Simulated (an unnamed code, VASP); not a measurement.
One calculation of InO, two programs

POSCAR

```
InO
1.0
    3.7299029054      0.0000000000      0.0000000000
   -1.8649514527      3.2301906697      0.0000000000
    0.0000000000      0.0000000000     15.2420160000
In O
2 2
Direct
    0.6666666667      0.3333333333      0.5900210000
    0.6666666667      0.3333333333      0.4099790000
    0.0000000000      0.0000000000      0.6398670000
    0.0000000000      0.0000000000      0.3601330000
```

The input INCAR.step1:

```
SYSTEM = InO
PREC     = Accurate       ! precision mode
ENCUT    = 520            ! plane-wave cutoff, eV
ISMEAR   = 0              ! smearing method
SIGMA    = 0.05           ! smearing width, eV
LREAL    = .FALSE.        ! projectors in reciprocal space
LASPH    = .TRUE.         ! aspherical terms in the spheres
NELM     = 100            ! most SCF steps
NBANDS   = 27             ! bands
GGA      = PE             ! functional
ALGO     = Normal         ! electronic algorithm
EDIFF    = 1E-4           ! SCF threshold, eV
LWAVE    = .TRUE.         ! write WAVECAR
LCHARG   = .FALSE.        ! write CHGCAR
```

INCAR.step2

```
SYSTEM = InO
PREC     = Accurate       ! precision mode
ENCUT    = 520            ! plane-wave cutoff, eV
EDIFF    = 1E-7           ! SCF threshold, eV
ISMEAR   = 0              ! smearing method
SIGMA    = 0.05           ! smearing width, eV
LREAL    = .FALSE.        ! projectors in reciprocal space
LASPH    = .TRUE.         ! aspherical terms in the spheres
NELM     = 100            ! most SCF steps
ALGO     = Normal         ! electronic algorithm
ISIF     = 2              ! what is computed and relaxed
LWAVE    = .FALSE.        ! write WAVECAR
LCHARG   = .FALSE.        ! write CHGCAR
METAGGA  = R2SCAN         ! meta-GGA
LMIXTAU  = .TRUE.       
NBANDS   = 27             ! bands
ISTART   = 1
```

File KPOINTS:

```
Automatic mesh
0
G
  12 12 2
  0 0 0
```

Input for the unnamed code:

```yaml
crystal:
  lattice:
    - [3.7299029054, 0.0, 0.0]
    - [-1.8649514527, 3.2301906697, 0.0]
    - [0.0, 0.0, 15.242016]
  atoms:
    - { symbol: In, position: [0.6666666667, 0.3333333333, 0.590021] }
    - { symbol: In, position: [0.6666666667, 0.3333333333, 0.409979] }
    - { symbol: O, position: [0.0, 0.0, 0.639867] }
    - { symbol: O, position: [0.0, 0.0, 0.360133] }
basis:
  ecutwfc: 500
kpoints:
  mp_grid: { grid: [12, 12, 2] }
hamiltonian:
  xc: r2scan
scf:
  occupations: { method: gaussian, width: 0.05 }
output:
  forces: true
  stress: true
  eigenvalues: true
```

Change from the starting cell: strain +0.080 along x and y, -0.040 along z, atoms carried along.

Alike in both runs: task single point; functional r2SCAN; k mesh 12 × 12 × 2; occupations gaussian, width 0.05 eV; no spin polarisation.

```csv
,VASP,unnamed code
version,VASP 6.6.1,unnamed code
potentials or method,"VASP PAW PBE potentials, release 64 (In_d, O)","scalar-relativistic, plane waves, PAW"
plane-wave cutoff (eV),520,500
valence electrons in the cell,38,38
```

VASP gave:

| Quantity | Value |
| --- | --- |
| gap on the k mesh at the Fermi level (eV) | 0.47 |
| least direct gap on the mesh (eV) | 0.88 |
| rms of the force components (eV/Å) | 0.740 |

Task: Estimate the unnamed code's values.

Result: gap on the k mesh at the Fermi level (eV): 0.49; least direct gap on the mesh (eV): 0.89; rms of the force components (eV/Å): 0.762.

VASP's potentials were made for PBE, not for r2SCAN. Atom by atom the forces differ by 0.023 eV/Å (rms over components).

Cost of the runs:

|  | unnamed code | VASP |
| --- | --- | --- |
| wall time | 11 s | not given |
| run on | 1 thread | 1 core |
| processor | AMD EPYC 9R45 (Zen 5) | Intel Xeon 6975P-C (Granite Rapids) |
| launch command | `dft run input.yaml --threads 1 --pin off --max-ram 2560MiB --backend cpu --events-out ev --progress --plain --runs-dir out` | `mpirun -np 1 vasp_std > vasp.out` |

Each run was timed once on a host shared with other jobs, which can slow it. A time includes anything else that the run computed. The unnamed code was a development build.
